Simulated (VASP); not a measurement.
## TeW: single point with PBE

TeW:

```
CELL_PARAMETERS angstrom
0.00000 2.83202 2.83202
2.83202 0.00000 2.83202
2.83202 2.83202 0.00000
ATOMIC_POSITIONS crystal
W 0.00000 0.00000 0.00000
Te 0.50000 0.50000 0.50000
```

```
Program             : VASP 6.6.1
Task                : single point
Functional          : PBE
Potentials or basis : VASP PAW PBE potentials, release 64 (W_sv, Te)
Cutoff              : 520 eV
k mesh              : 14 × 14 × 14
Occupations         : gaussian, width 0.1 eV
Spin                : collinear spin
Starting moments    : [1.26, -0.01] μB
Fixed moment        : 1.5 μB
```

| Quantity | Value |
| --- | --- |
| Pressure | -2.5 GPa |
| Net moment | 1.50 μB per cell |
| Site moments | W +1.22; Te -0.03 μB |
| Valence electrons inside the program's atomic spheres | W 11.88; Te 3.43 |

Wall time 100 s on 1 thread of AMD EPYC 9R45 96-Core Processor (Zen 5) (shared host), peak memory 0.26 GiB.

Caveat: the total moment is fixed, so each spin has its own Fermi level and the state may be an excited one.
